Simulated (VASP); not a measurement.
Here is a VASP 6.6.1 calculation.

Contents of INCAR:

```
PREC = Accurate
ENCUT = 600
EDIFF = 1E-7
ISMEAR = 0
SIGMA = 0.1
LREAL = F
LASPH = T
NELM = 60
ALGO = Normal
ISIF = 3
LWAVE = F
LCHARG = F
GGA = PS
IBRION = 2
NSW = 90
EDIFFG = -0.04
```

Contents of KPOINTS:

```
regular mesh
0
Gamma
  6 6 4
```

File POSCAR:

```
Cr
1.0
    1.4827270336     -4.7035147593      0.0000000000
    1.4827270336      4.7035147593      0.0000000000
    0.0000000000      0.0000000000      3.9240751706
Cr
4
Direct
    0.0980000000      0.9020000000      0.9100000000
    0.5980000000      0.4020000000      0.5900000000
    0.9020000000      0.0980000000      0.0900000000
    0.4020000000      0.5980000000      0.4100000000
```

Potentials or basis: VASP PAW PBE potentials, release 64 (Cr_pv).

Run with:

```console
$ cat potpaw_PBE.64/Cr_pv/POTCAR > POTCAR
$ mpirun -np 1 vasp_std > vasp.out
```

Q: What does it give for the band gap on the k mesh?

A: Zero (bands 24 and 25 overlap by 1.21 eV).

Q: Estimate the relaxed cell.

A: a = 4.554 Å, b = 4.554 Å, c = 3.892 Å, α = 90.00°, β = 90.00°, γ = 145.00°.

Final structure:
```
Cr
1.0
     1.36945   -4.34337    0.00000
     1.36945    4.34337    0.00000
     0.00000    0.00000    3.89224
Cr
4
Direct
  0.13141 0.86859 0.00006
  0.63141 0.36859 0.49994
  0.86859 0.13141 0.99994
  0.36859 0.63141 0.50006
```

Caveat: the k points lie up to 0.40 Å⁻¹ apart in the final cell, too coarse for converged energies and pressures of a metal; the run has no spin polarisation. Spin polarisation is off, so any magnetic state and its effect on volume and gap are missing.

Time and hardware: the PBEsol cell relaxation behind this (4 atoms in its input) took 15 min of wall time on one MPI rank of AMD EPYC 7R13 (Zen 3). The host was shared, so the time is rough.
